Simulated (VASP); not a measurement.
# MgSe (F-43m) in VASP: a series of runs

Runs on MgSe. Level: PBE. Tasks: G0W0 quasiparticle levels.

Everything below comes from runs of VASP 6.6.1. Logs are shortened: lines on timing, memory, paths and dates and some standing lists are left out, and cuts for length are marked.

### 1 The cell of the first run

It takes space group F-43m (No. 216, cubic). The conventional cell has a = 5.947 Å, b = 5.947 Å, c = 5.947 Å, α = 90.00°, β = 90.00°, γ = 90.00°. Mg (site symmetry -43m) has 4 Se at 2.58 Å within 3.4 Å. Se (site symmetry -43m) has 4 Mg at 2.58 Å within 3.4 Å.

### 2 G0W0 quasiparticle levels, PBE

POSCAR reads:

```
MgSe
1.0
    0.0000000000      2.9735414862      2.9735414862
    2.9735414862      0.0000000000      2.9735414862
    2.9735414862      2.9735414862      0.0000000000
Mg Se
1 1
Direct
    0.0000000000      0.0000000000      0.0000000000
    0.2500000000      0.2500000000      0.2500000000
```

INCAR.step1 reads:

```
  PREC = Accurate
  ENCUT = 500
  EDIFF = 1E-8
  ISMEAR = 0
  SIGMA = 0.01
  LREAL = False
  LASPH = True
  NELM = 80
  ALGO = Normal
  LWAVE = True
  LCHARG = False
  GGA = PE
```

INCAR.step2 reads:

```
  PREC = Accurate
  ENCUT = 500
  EDIFF = 1E-8
  ISMEAR = 0
  SIGMA = 0.01
  LREAL = False
  LASPH = True
  NELM = 1
  ALGO = Exact
  LWAVE = True
  LCHARG = False
  GGA = PE
  NBANDS = 223
  LOPTICS = True
  ISTART = 1
```

INCAR.step3 reads:

```
  PREC = Accurate
  ENCUT = 500
  EDIFF = 1E-8
  ISMEAR = 0
  SIGMA = 0.01
  LREAL = False
  LASPH = True
  ALGO = EVGW0
  LWAVE = False
  LCHARG = False
  GGA = PE
  NELMGW = 1
  NBANDS = 223
  ENCUTGW = 150.0
  NOMEGA = 96
  PRECFOCK = Fast
  ISTART = 1
  NBANDSGW = 12
  OMEGAMAX = 20
```

KPOINTS reads:

```
Automatic mesh
0
Gamma
  4 4 4
```

Potentials or basis: VASP PAW PBE potentials, release 64 (Mg_GW, Se_GW).

Launch:

```console
$ cat potpaw_PBE.64/Mg_GW/POTCAR potpaw_PBE.64/Se_GW/POTCAR > POTCAR
$ cp INCAR.step1 INCAR
$ mpirun -np 1 vasp_std > vasp.out
$ cp INCAR.step2 INCAR
$ mpirun -np 1 vasp_std > vasp.out
$ cp INCAR.step3 INCAR
$ mpirun -np 1 vasp_std > vasp.out
```

OUTCAR:

```text
PREC = Accurate
   ENCUT = 500
   EDIFF = 1E-8
   ISMEAR = 0
   LREAL = False
   LASPH = True
   GGA = PE
   NELMGW = 1
   ENCUTGW = 150.0
   PRECFOCK = Fast
   ISTART = 1

 ion  position               nearest neighbor table
   1  0.000  0.000  0.000-   2 2.58   2 2.58   2 2.58   2 2.58
   2  0.250  0.250  0.250-   1 2.58   1 2.58   1 2.58   1 2.58

  LATTYP: Found a face centered cubic cell.
 ALAT       =     5.9470829724

  Lattice vectors:

 A1 = (   0.0000000000,   2.9735414862,   2.9735414862)
 A2 = (   2.9735414862,   0.0000000000,   2.9735414862)
 A3 = (   2.9735414862,   2.9735414862,   0.0000000000)

Analysis of symmetry for initial positions (statically):
=====================================================================
 Subroutine PRICEL returns:
 Original cell was already a primitive cell.

 Routine SETGRP: Setting up the symmetry group for a
 face centered cubic supercell.

 Subroutine GETGRP returns: Found 24 space group operations
 (whereof 24 operations were pure point group operations)
 out of a pool of 48 trial point group operations.

The static configuration has the point symmetry T_d .

Analysis of symmetry for dynamics (positions and initial velocities):
=====================================================================
 Subroutine PRICEL returns:
 Original cell was already a primitive cell.

 Routine SETGRP: Setting up the symmetry group for a
 face centered cubic supercell.

 Subroutine GETGRP returns: Found 24 space group operations
 (whereof 24 operations were pure point group operations)
 out of a pool of 48 trial point group operations.

The dynamic configuration has the point symmetry T_d .

 Subroutine INISYM returns: Found 24 space group operations
 (whereof 24 operations are pure point group operations),
 and found     1 'primitive' translations

----------------------------------------------------------------------------------------

                                     Primitive cell

  volume of cell :      52.5838

  direct lattice vectors                    reciprocal lattice vectors
     0.000000000  2.973541486  2.973541486    -0.168149663  0.168149663  0.168149663
     2.973541486  0.000000000  2.973541486     0.168149663 -0.168149663  0.168149663
     2.973541486  2.973541486  0.000000000     0.168149663  0.168149663 -0.168149663

  length of vectors
     4.205222698  4.205222698  4.205222698     0.291243760  0.291243760  0.291243760

  position of ions in fractional coordinates (direct lattice)
     0.000000000  0.000000000  0.000000000
     0.250000000  0.250000000  0.250000000

  ion indices of the primitive-cell ions
   primitive index   ion index
                 1           1
                 2           2

----------------------------------------------------------------------------------------

 KPOINTS: Automatic mesh

Automatic generation of k-mesh.
 Grid dimensions read from file:
 generate k-points for:    4    4    4

 Generating k-lattice:

  Cartesian coordinates                     Fractional coordinates (reciprocal lattice)
    -0.042037416  0.042037416  0.042037416     0.250000000  0.000000000  0.000000000
     0.042037416 -0.042037416  0.042037416     0.000000000  0.250000000  0.000000000
     0.042037416  0.042037416 -0.042037416     0.000000000  0.000000000  0.250000000

  Length of vectors
     0.072810940  0.072810940  0.072810940

  Shift w.r.t. Gamma in fractional coordinates (k-lattice)
     0.000000000  0.000000000  0.000000000

 Subroutine IBZKPT returns following result:
 ===========================================

 Found      8 irreducible k-points:

 Following reciprocal coordinates:
            Coordinates               Weight
  0.000000  0.000000  0.000000      1.000000
  0.250000  0.000000  0.000000      8.000000
  0.500000  0.000000  0.000000      4.000000
  0.250000  0.250000  0.000000      6.000000
  0.500000  0.250000  0.000000     24.000000
 -0.250000  0.250000  0.000000     12.000000
  0.500000  0.500000  0.000000      3.000000
 -0.250000  0.500000  0.250000      6.000000
   k-points           NKPTS =      8   k-points in BZ     NKDIM =     64   number of bands    NBANDS=    223
   number of dos      NEDOS =    301   number of ions     NIONS =      2
   total plane-waves  NPLWV =  32768
   dimension x,y,z NGX =    32 NGY =   32 NGZ =   32
   dimension x,y,z NGXF=    64 NGYF=   64 NGZF=   64
   ions per type =               1   1
   NGX,Y,Z   is equivalent  to a cutoff of  12.65, 12.65, 12.65 a.u.
   NGXF,Y,Z  is equivalent  to a cutoff of  25.30, 25.30, 25.30 a.u.
 SYSTEM =  unknown system
   PREC   = accura    normal or accurate (medium, high low for compatibility)
   ISTART =      1    job   : 0-new  1-cont  2-samecut
   ICHARG =      0    charge: 1-file 2-atom 10-const
   ISPIN  =      1    spin polarized calculation?
   LNONCOLLINEAR =      F non collinear calculations
   LSORBIT =      F    spin-orbit coupling
   LASPH  =      T    aspherical Exc in radial PAW
   ENCUT  =  500.0 eV  36.75 Ry    6.06 a.u.   7.67  7.67  7.67*2*pi/ulx,y,z
   NELM   =     60;   NELMIN=  2; NELMDL=  0     # of ELM steps
   EDIFF  = 0.1E-07   stopping-criterion for ELM
   LREAL  =      F    real-space projection
   EDIFFG = 0.1E-06   stopping-criterion for IOM
   NSW    =      0    number of steps for IOM
   IBRION =     -1    ionic relax: 0-MD 1-quasi-New 2-CG
   NFREE  =      0    steps in history (QN), initial steepest desc. (CG)
   ISIF   =      0    stress and relaxation
   ISYM   =      3    0-nonsym 1-usesym 2-fastsym
   POTIM  = 0.5000    time-step for ionic-motion
   TEBEG  =    0.0;   TEEND  =   0.0 temperature during run
   PSTRESS=    0.0 pullay stress
   NELECT =       8.0000    total number of electrons
   NUPDOWN=      -1.0000    fix difference up-down
   EMIN   =  10.00;   EMAX   =-10.00  energy-range for DOS
   EFERMI =   0.00;   METHOD = LEGACY
   ISMEAR =     0;   SIGMA  =   0.01  broadening in eV -4-tet -1-fermi 0-gaus
   EFERMI_NEDOS =   21; number of points for ismear=-14 and -15
   IALGO  =     38    algorithm
   IMIX   =      4    mixing-type and parameters
     AMIX     =   0.40;   BMIX     =  1.00
     AMIX_MAG =   1.60;   BMIX_MAG =  1.00
  volume/ion in A,a.u.               =      26.29       177.43
  Fermi-wavevector in a.u.,A,eV,Ry     =   0.873952  1.651529 10.392018  0.763792
  Thomas-Fermi vector in A             =   1.993415
   LORBIT       =      0    0 simple, 1 ext, 2 COOP (PROOUT), +10 PAW based schemes
   GGA     = PE    functional components
   LHFCALC =     T    Hartree Fock is set to
   PRECFOCK=fast      Normal, Fast or Accurate (Low or Medium for compatibility)
   ENCUT4O =  -1.0   cutoff for four orbital integrals eV
   NKREDX  =     1    reduce k-point grid by
   NKREDY  =     1    reduce k-point grid by
   NKREDZ  =     1    reduce k-point grid by
   AEXX    =    1.0000 exact exchange contribution
   HFSCREEN=    0.0000 screening length (either q_TF or 0.3 A-1)
   HFSCREENC=   0.0000 screening length for correlation (either q_TF or 0.3 A-1)
   ENCUTFOCK=  -1.0 apply spherical cutoff to Coloumb kernel
   IVDW    =     0    specifies the selected vdW correction
   LEPSILON=     F    determine dielectric tensor
   LRPA    =     F    only Hartree local field effects (RPA)
   LRPAFORCE           =     F    calculate RPA forces
   ENCUTGW             = 150.0    cutoff for response function in eV
   ENCUTGWSOFT         = 120.0    soft cutoff for Coulomb kernel in GW response function in eV
   ENCUTLF             =  -1.0    cutoff for local field effects
   NELMGW              =     1    number of iterations in solving QP/BSE equation
   NELMHF              =     1    number of iterations in the inner HF iteration
   NKREDLFX            =     1    NKREDLFY  =   1   NKREDLFZ  =   1
 non-spin polarized calculation
 Gauss-broadening in eV      SIGMA  =   0.01
  energy-cutoff  :      500.00
  volume of cell :       52.58
 maximum number of plane-waves:      1363
 NGX is ok and might be reduce to    32
  NGX = 18; NGY = 18; NGZ = 18
   NGX = 15   NGY = 15   NGZ = 15
 maximum number of plane-waves:       229
 NGX is ok and might be reduce to    18

 QP shifts <psi_nk| G(iteration)W_0 |psi_nk>: iteration 1
 for sc-GW calculations column KS-energies equals QP-energies in previous step
 and V_xc(KS)=  KS-energies - (<T + V_ion + V_H > + <T+V_H+V_ion>^1  + <V_x>^1)

 k-point   1 :       0.0000    0.0000    0.0000
  band No.  KS-energies  QP-energies   sigma(KS)   V_xc(KS)     V^pw_x(r,r')   Z            occupation Imag(sigma)

      1     -10.9169     -11.8327     -13.5849     -12.2586     -19.7049       0.6905       2.0000       1.2393
      2       0.6834      -0.4557     -13.3248     -11.8357     -14.7507       0.7649       2.0000       0.0320
      3       0.6834      -0.4557     -13.3248     -11.8357     -14.7507       0.7649       2.0000       0.0320
      4       0.6834      -0.4557     -13.3248     -11.8357     -14.7507       0.7649       2.0000       0.0320
      5       3.3073       3.7096      -7.4670      -7.9741      -4.1499       0.7933       0.0000      -0.0560
      6       7.7838       8.2863      -7.4437      -8.0936      -3.4611       0.7732       0.0000      -0.0807
      7       7.7838       8.2863      -7.4437      -8.0936      -3.4611       0.7732       0.0000      -0.0807
      8       7.7838       8.2863      -7.4437      -8.0936      -3.4611       0.7732       0.0000      -0.0807
      9      10.9608      11.4443      -7.8312      -8.4692      -3.3770       0.7577       0.0000      -0.1394
     10      10.9608      11.4443      -7.8312      -8.4692      -3.3770       0.7577       0.0000      -0.1394
     11      12.3315      12.5494      -6.3687      -6.6602      -1.5273       0.7476       0.0000      -0.2553
     12      13.2068      13.2575      -6.5511      -6.6186      -1.5475       0.7517       0.0000      -0.4274

 k-point   2 :       0.2500    0.0000    0.0000
  band No.  KS-energies  QP-energies   sigma(KS)   V_xc(KS)     V^pw_x(r,r')   Z            occupation Imag(sigma)
[... 97 lines left out ...]
      1     -10.1705     -10.8795     -13.9806     -12.9292     -19.9873       0.6744       2.0000       1.0794
      2      -1.7981      -3.0097     -11.8369     -10.1833     -13.9506       0.7326       2.0000       0.0675
      3      -1.1925      -2.4570     -12.0546     -10.3538     -13.9584       0.7435       2.0000       0.0548
      4      -0.7128      -1.9333     -12.0999     -10.4802     -13.8062       0.7535       2.0000       0.0454
      5       5.8821       6.1062      -7.4193      -7.7057      -3.8223       0.7826       0.0000      -0.0684
      6       7.7977       8.4530      -8.5668      -9.4254      -4.4968       0.7632       0.0000      -0.0870
      7       8.2029       8.6214      -7.0785      -7.6279      -2.8400       0.7617       0.0000      -0.0989
      8       8.3856       8.7043      -7.5430      -7.9554      -3.5929       0.7729       0.0000      -0.0838
      9      12.1693      12.5210      -7.9331      -8.4237      -2.6489       0.7169       0.0000      -0.3160
     10      13.5106      13.7196      -7.7867      -8.0704      -2.5458       0.7368       0.0000      -0.4104
     11      14.1506      14.7225      -9.0576      -9.8243      -3.8171       0.7460       0.0000      -0.3882
     12      14.8421      15.4116      -8.5032      -9.2455      -3.2625       0.7673       0.0000      -0.5103
```

It took 2.4 min on 1 thread of Intel Xeon 6975P-C (Granite Rapids), shared host; peak memory 0.64 GiB.

What came out:

| Item | Value |
| --- | --- |
| Quasiparticle gap | 4.17 eV |
| Least direct quasiparticle gap | 4.17 eV |
| Band gap of the starting levels on the mesh | 2.62 eV |
| Least direct gap of the starting levels on the mesh | 2.62 eV |

Caveat: the k points lie up to 0.46 Å⁻¹ apart; bands, screening cutoff and mesh are small and nothing is extrapolated, so the quasiparticle values aren't converged; the structure was generated, so it needn't be the stable form of MgSe.

[end of part 1 of 2]
